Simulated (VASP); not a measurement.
# ZrZn (Pm-3m) in VASP: notebook, part 2 of 2

VASP 6.6.1. Earlier steps stand in the parts before.

## 3. Single point, LDA

The input, INCAR:

```
ALGO = Normal ; EDIFF = 1E-6
ENCUT = 500 ; GGA_COMPAT = False
ISIF = 2 ; ISMEAR = 0
LASPH = True ; LCHARG = False
LREAL = False ; LWAVE = False
NBANDS = 19 ; NELM = 120
PREC = Accurate ; SIGMA = 0.15
```

The input, KPOINTS:

```
k-points
0
Gamma
  16 16 16
```

The input, POSCAR:

```
ZrZn
1.0
    3.3360000000      0.0000000000      0.0000000000
    0.0000000000      3.3360000000      0.0000000000
    0.0000000000      0.0000000000      3.3360000000
Zr Zn
1 1
Direct
    0.5000000000      0.5000000000      0.5000000000
    0.0000000000      0.0000000000      0.0000000000
```

Potentials or basis: VASP PAW LDA potentials, release 64 (Zr_sv, Zn).

Command:

```
> cat potpaw_LDA.64/Zr_sv/POTCAR potpaw_LDA.64/Zn/POTCAR > POTCAR
> mpirun -np 1 vasp_std > vasp.out
```

OUTCAR:

```text
EDIFF = 1E-6
   ENCUT = 500
   ISIF = 2
   ISMEAR = 0
   LASPH = True
   LREAL = False
   NELM = 120
   PREC = Accurate

 ion  position               nearest neighbor table
   1  0.500  0.500  0.500-   2 2.89   2 2.89   2 2.89   2 2.89   2 2.89   2 2.89   2 2.89   2 2.89

   2  0.000  0.000  0.000-   1 2.89   1 2.89   1 2.89   1 2.89   1 2.89   1 2.89   1 2.89   1 2.89

  LATTYP: Found a simple cubic cell.
 ALAT       =     3.3360000000

  Lattice vectors:

 A1 = (   3.3360000000,   0.0000000000,   0.0000000000)
 A2 = (   0.0000000000,   3.3360000000,   0.0000000000)
 A3 = (   0.0000000000,   0.0000000000,   3.3360000000)

Analysis of symmetry for initial positions (statically):
=====================================================================
 Subroutine PRICEL returns:
 Original cell was already a primitive cell.

 Routine SETGRP: Setting up the symmetry group for a
 simple cubic supercell.

 Subroutine GETGRP returns: Found 48 space group operations
 (whereof 48 operations were pure point group operations)
 out of a pool of 48 trial point group operations.

The static configuration has the point symmetry O_h .

Analysis of symmetry for dynamics (positions and initial velocities):
=====================================================================
 Subroutine PRICEL returns:
 Original cell was already a primitive cell.

 Routine SETGRP: Setting up the symmetry group for a
 simple cubic supercell.

 Subroutine GETGRP returns: Found 48 space group operations
 (whereof 48 operations were pure point group operations)
 out of a pool of 48 trial point group operations.

The dynamic configuration has the point symmetry O_h .

 Subroutine INISYM returns: Found 48 space group operations
 (whereof 48 operations are pure point group operations),
 and found     1 'primitive' translations

----------------------------------------------------------------------------------------

                                     Primitive cell

  volume of cell :      37.1260

  direct lattice vectors                    reciprocal lattice vectors
     3.336000000  0.000000000  0.000000000     0.299760192  0.000000000  0.000000000
     0.000000000  3.336000000  0.000000000     0.000000000  0.299760192  0.000000000
     0.000000000  0.000000000  3.336000000     0.000000000  0.000000000  0.299760192

  length of vectors
     3.336000000  3.336000000  3.336000000     0.299760192  0.299760192  0.299760192

  position of ions in fractional coordinates (direct lattice)
     0.500000000  0.500000000  0.500000000
     0.000000000  0.000000000  0.000000000

  ion indices of the primitive-cell ions
   primitive index   ion index
                 1           1
                 2           2

----------------------------------------------------------------------------------------

 KPOINTS: k-points

Automatic generation of k-mesh.
 Grid dimensions read from file:
 generate k-points for:   16   16   16

 Generating k-lattice:

  Cartesian coordinates                     Fractional coordinates (reciprocal lattice)
     0.018735012  0.000000000  0.000000000     0.062500000  0.000000000  0.000000000
     0.000000000  0.018735012  0.000000000     0.000000000  0.062500000  0.000000000
     0.000000000  0.000000000  0.018735012     0.000000000  0.000000000  0.062500000

  Length of vectors
     0.018735012  0.018735012  0.018735012

  Shift w.r.t. Gamma in fractional coordinates (k-lattice)
     0.000000000  0.000000000  0.000000000

 Subroutine IBZKPT returns following result:
 ===========================================

 Found    165 irreducible k-points:

 Following reciprocal coordinates:
            Coordinates               Weight
  0.000000  0.000000  0.000000      1.000000
  0.062500  0.000000  0.000000      6.000000
  0.125000  0.000000  0.000000      6.000000
  0.187500  0.000000  0.000000      6.000000
  0.250000  0.000000  0.000000      6.000000
  0.312500  0.000000  0.000000      6.000000
[... 16 lines left out ...]
  0.437500  0.125000  0.000000     24.000000
  0.500000  0.125000  0.000000     12.000000
 [... further k-points ...]
   k-points           NKPTS =    165   k-points in BZ     NKDIM =    165   number of bands    NBANDS=     19
   number of dos      NEDOS =    301   number of ions     NIONS =      2
   total plane-waves  NPLWV =  13824
   dimension x,y,z NGX =    24 NGY =   24 NGZ =   24
   dimension x,y,z NGXF=    48 NGYF=   48 NGZF=   48
   ions per type =               1   1
   NGX,Y,Z   is equivalent  to a cutoff of  11.96, 11.96, 11.96 a.u.
   NGXF,Y,Z  is equivalent  to a cutoff of  23.92, 23.92, 23.92 a.u.
 SYSTEM =  unknown system
   PREC   = accura    normal or accurate (medium, high low for compatibility)
   ISTART =      0    job   : 0-new  1-cont  2-samecut
   ICHARG =      2    charge: 1-file 2-atom 10-const
   ISPIN  =      1    spin polarized calculation?
   LNONCOLLINEAR =      F non collinear calculations
   LSORBIT =      F    spin-orbit coupling
   LASPH  =      T    aspherical Exc in radial PAW
   ENCUT  =  500.0 eV  36.75 Ry    6.06 a.u.   6.08  6.08  6.08*2*pi/ulx,y,z
   NELM   =    120;   NELMIN=  2; NELMDL= -5     # of ELM steps
   EDIFF  = 0.1E-05   stopping-criterion for ELM
   LREAL  =      F    real-space projection
   EDIFFG = 0.1E-04   stopping-criterion for IOM
   NSW    =      0    number of steps for IOM
   IBRION =     -1    ionic relax: 0-MD 1-quasi-New 2-CG
   NFREE  =      0    steps in history (QN), initial steepest desc. (CG)
   ISIF   =      2    stress and relaxation
   ISYM   =      2    0-nonsym 1-usesym 2-fastsym
   POTIM  = 0.5000    time-step for ionic-motion
   TEBEG  =    0.0;   TEEND  =   0.0 temperature during run
   PSTRESS=    0.0 pullay stress
   NELECT =      24.0000    total number of electrons
   NUPDOWN=      -1.0000    fix difference up-down
   EMIN   =  10.00;   EMAX   =-10.00  energy-range for DOS
   EFERMI =   0.00;   METHOD = LEGACY
   ISMEAR =     0;   SIGMA  =   0.15  broadening in eV -4-tet -1-fermi 0-gaus
   EFERMI_NEDOS =   21; number of points for ismear=-14 and -15
   IALGO  =     38    algorithm
   IMIX   =      4    mixing-type and parameters
     AMIX     =   0.40;   BMIX     =  1.00
     AMIX_MAG =   1.60;   BMIX_MAG =  1.00
  volume/ion in A,a.u.               =      18.56       125.27
  Fermi-wavevector in a.u.,A,eV,Ry     =   1.415530  2.674965 27.262352  2.003726
  Thomas-Fermi vector in A             =   2.536959
   LORBIT       =      0    0 simple, 1 ext, 2 COOP (PROOUT), +10 PAW based schemes
   GGA     = CA    functional components
   LHFCALC =     F    Hartree Fock is set to
   AEXX    =    0.0000 exact exchange contribution
   IVDW    =     0    specifies the selected vdW correction
   LEPSILON=     F    determine dielectric tensor
   LRPA    =     F    only Hartree local field effects (RPA)
 non-spin polarized calculation
 Gauss-broadening in eV      SIGMA  =   0.15
  energy-cutoff  :      500.00
  volume of cell :       37.13
 maximum number of plane-waves:       968
   NGX = 13   NGY = 13   NGZ = 13

 number of electron      23.9999970 magnetization

 Free energy of the ion-electron system (eV)
  ---------------------------------------------------
  ext. energy  EPLUGINS =         0.00000000
  ---------------------------------------------------
  free energy    TOTEN  =       -11.73651519 eV

  energy without entropy =      -11.73084347  energy(sigma->0) =      -11.73367933

 E-fermi :   6.6033     XC(G=0): -11.7206

 val. band max:        6.5917026886   @ k =   0.5000   0.5000   0.1250
 cond. band min:       6.6212250007   @ k =   0.5000   0.3125   0.0000
 fundamental gap:      0.0295223121
 Fermi energy:         6.6033467961

 k-point     1 :       0.0000    0.0000    0.0000
  band No.  band energies     occupation
      1     -42.0508      2.00000
      2     -20.0552      2.00000
      3     -20.0552      2.00000
      4     -20.0552      2.00000
      5      -1.2712      2.00000
      6      -0.7925      2.00000
[... 11 lines left out ...]
     18      12.0278      0.00000
     19      17.6819      0.00000

 k-point     2 :       0.0625    0.0000    0.0000
  band No.  band energies     occupation
      1     -42.0496      2.00000
      2     -20.0706      2.00000
      3     -20.0540      2.00000
      4     -20.0540      2.00000
      5      -1.2047      2.00000
      6      -0.7875      2.00000
[... 476 lines left out ...]
 k-point    24 :       0.5000    0.1250    0.0000
  band No.  band energies     occupation
      1     -42.0156      2.00000
      2     -20.4355      2.00000
      3     -20.0766      2.00000
      4     -20.0168      2.00000
      5      -0.6508      2.00000
      6      -0.5723      2.00000
[... 11 lines left out ...]
     18      16.7042      0.00000
     19      16.8930      0.00000

 [... further k-points ...]
[... 5 lines left out ...]
  --------------------------------------------------------------------------------------
  -------------------------------------------------------------------------------------
  Total       -1.6843215     -1.6843215     -1.6843215      0.0000000      0.0000000     -0.0000000
  in kB      -72.6871188    -72.6871188    -72.6871188      0.0000000      0.0000000     -0.0000000
  external PRESSURE =     -72.6871188 kB  Pullay stress =       0.0000000 kB

 VOLUME and BASIS-vectors are now :
 -----------------------------------------------------------------------------
  energy-cutoff  :      500.00
  volume of cell :       37.13
      direct lattice vectors                 reciprocal lattice vectors
     3.336000000  0.000000000  0.000000000     0.299760192  0.000000000  0.000000000
     0.000000000  3.336000000  0.000000000     0.000000000  0.299760192  0.000000000
     0.000000000  0.000000000  3.336000000     0.000000000  0.000000000  0.299760192

 POSITION                                       TOTAL-FORCE (eV/Angst)
 -----------------------------------------------------------------------------------
      1.66800      1.66800      1.66800         0.000000      0.000000      0.000000
      0.00000      0.00000      0.00000         0.000000      0.000000      0.000000
 -----------------------------------------------------------------------------------
    total drift:                                0.000000      0.000000     -0.000000

  FREE ENERGIE OF THE ION-ELECTRON SYSTEM (eV)
  ---------------------------------------------------
  free  energy   TOTEN  =       -11.7365151941 eV

  energy  without entropy=      -11.7308434749  energy(sigma->0) =      -11.73367933
```

OSZICAR:

```text
N       E                     dE             d eps       ncg     rms          rms(c)
DAV:   1     0.184782911159E+03    0.18478E+03   -0.12590E+04  6366   0.158E+03
DAV:   2     0.122444813370E+01   -0.18356E+03   -0.17847E+03  6518   0.363E+02
DAV:   3    -0.118611060684E+02   -0.13086E+02   -0.12954E+02  9677   0.921E+01
DAV:   4    -0.124322484043E+02   -0.57114E+00   -0.56665E+00  8305   0.124E+01
DAV:   5    -0.124407776553E+02   -0.85293E-02   -0.85280E-02  7755   0.163E+00    0.109E+01
DAV:   6    -0.118184315362E+02    0.62235E+00   -0.14607E+00  7869   0.169E+01    0.441E+00
DAV:   7    -0.117457295814E+02    0.72702E-01   -0.30738E-01  8064   0.470E+00    0.104E+00
DAV:   8    -0.117387745107E+02    0.69551E-02   -0.29308E-02  7584   0.226E+00    0.681E-01
DAV:   9    -0.117365750662E+02    0.21994E-02   -0.73668E-03  7372   0.890E-01    0.564E-02
DAV:  10    -0.117365110933E+02    0.63973E-04   -0.44128E-04  7734   0.180E-01    0.337E-02
DAV:  11    -0.117365152595E+02   -0.41662E-05   -0.19687E-05  9013   0.509E-02    0.833E-03
DAV:  12    -0.117365151941E+02    0.65407E-07   -0.13878E-06  5020   0.141E-02
   1 F= -.11736515E+02 E0= -.11733679E+02  d E =-.567172E-02
```

stdout:

```text
POSCAR found type information on POSCAR ZrZn
 POSCAR found :  2 types and       2 ions
 scaLAPACK will be used
 LDA part: xc-table for (Slater(with rela. corr.)+CA(PZ))
 , standard interpolation
 POSCAR, INCAR and KPOINTS ok, starting setup
 FFT: planning ... GRIDC
 FFT: planning ... GRID_SOFT
 FFT: planning ... GRID
 WAVECAR not read
 entering main loop
```

Wall time 46 s (1 thread of Intel Xeon (Emerald Rapids), shared host); peak memory 0.22 GiB.

Results:

```
Free energy            : -11.7365 eV
Pressure               : -7.3 GPa
Band gap on the k mesh : zero (bands 12 and 13 overlap by 0.42 eV)
```

Levels at points of the mesh, in eV from the Fermi level:
```
           k point  band 8  band 9  band 10  band 11  band 12  band 13  band 14  band 15  band 16  band 17
(0.00, 0.00, 0.00)   -7.08   -7.08    -7.08    -0.90    -0.90     3.39     3.39     3.39     5.42     5.42
(0.50, 0.00, 0.00)   -7.12   -7.04    -4.28    -4.05    -0.61     0.65     0.65     3.45     5.02     8.88
(0.50, 0.50, 0.00)   -7.23   -6.86    -4.42    -0.44    -0.25    -0.25     2.00     2.00     4.73     6.73
(0.50, 0.50, 0.50)   -6.86   -6.86    -2.71    -2.71    -2.71     0.24     4.87     4.87     5.82     5.82
```

Caveat: the cell stands under tension.

The gap in the log of VASP goes by the Fermi energy; the results here count the filled bands.